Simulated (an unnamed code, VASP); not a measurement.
# One calculation of GaSe3, two programs

INCAR

```
PREC = Accurate ; ENCUT = 600
EDIFF = 1E-7 ; ISMEAR = 0
SIGMA = 0.1 ; LREAL = F
LASPH = T ; NELM = 80
ALGO = Normal ; ISIF = 3
LWAVE = F ; LCHARG = F
GGA = PE ; IBRION = 2
NSW = 90 ; EDIFFG = -0.04
```

KPOINTS

```
regular mesh
0
Gamma
  4 4 4
```

The input POSCAR:

```
GaSe3
1.0
   -3.0615283500      3.0615283500      3.0615283500
    3.0615283500     -3.0615283500      3.0615283500
    3.0615283500      3.0615283500     -3.0615283500
Ga Se
1 3
Direct
    0.0000000000      0.0000000000      0.0000000000
    0.0000000000      0.5000000000      0.5000000000
    0.5000000000      0.0000000000      0.5000000000
    0.5000000000      0.5000000000      0.0000000000
```

Input for the unnamed code:

```yaml
crystal:
  lattice:
    - [-3.06152835, 3.06152835, 3.06152835]
    - [3.06152835, -3.06152835, 3.06152835]
    - [3.06152835, 3.06152835, -3.06152835]
  atoms:
    - { symbol: Ga, position: [0.0, 0.0, 0.0] }
    - { symbol: Se, position: [0.0, 0.5, 0.5] }
    - { symbol: Se, position: [0.5, 0.0, 0.5] }
    - { symbol: Se, position: [0.5, 0.5, 0.0] }
basis:
  ecutwfc: 420
kpoints:
  mp_grid: { grid: [4, 4, 4] }
hamiltonian:
  xc: pbe
scf:
  occupations: { method: gaussian, width: 0.1 }
  lower_state_search: "off"
output:
  forces: true
  stress: true
  eigenvalues: true
relax:
  adjacent_minimum: "off"
  f_tol: 0.04
  max_steps: 70
  cell: { stress_tol: 0.4 }
```

Alike in both runs: task relaxation of cell and atoms; functional PBE; k mesh 4 × 4 × 4; occupations gaussian, width 0.1 eV; no spin polarisation.

|  | VASP | unnamed code |
| --- | --- | --- |
| version | VASP 6.6.1 | unnamed code |
| potentials or method | VASP PAW PBE potentials, release 64 (Ga_d, Se), cutoff 600 eV | scalar-relativistic, plane waves, PAW |
| valence electrons in the cell | 31 | 61 |

The unnamed code gave:

```
gap on the k mesh at the Fermi level, each at its own relaxed structure (eV) : none
relaxed volume (Å³/atom)                                                     : 22.48
relaxed cell length with the largest relative difference (Å)                 : 4.888
```

Problem. Which values does VASP return?

Solution. gap on the k mesh at the Fermi level, each at its own relaxed structure (eV): none; relaxed volume (Å³/atom): 22.51; relaxed cell length with the largest relative difference (Å): 4.891.

A gap of «none» marks a metal or a gap that the smearing closes. VASP's potentials hold 31 valence electrons a cell and the unnamed code's 61, so a difference there can come from the potentials and not from the codes.

The k mesh is coarse, so the values compare programs but aren't converged. Noted on VASP's run: the volume moved by over 15 %.

Cost of the runs:

|  | unnamed code | VASP |
| --- | --- | --- |
| wall time | 24 s | not given |
| run on | 1 thread | 1 core |
| processor | Intel Xeon at 2.5 GHz (Skylake/Cascade Lake) | Intel Xeon 6975P-C (Granite Rapids) |
| launch command | `dft run input.yaml --threads 1 --pin off --max-ram 2560MiB --backend cpu --events-out ev --progress --plain --runs-dir out` | `mpirun -np 1 vasp_std > vasp.out` |

Each time is that of a single run on a shared host, so it is rough. The unnamed code's time covers its whole relaxation, of 5 steps. The unnamed code was a development build.
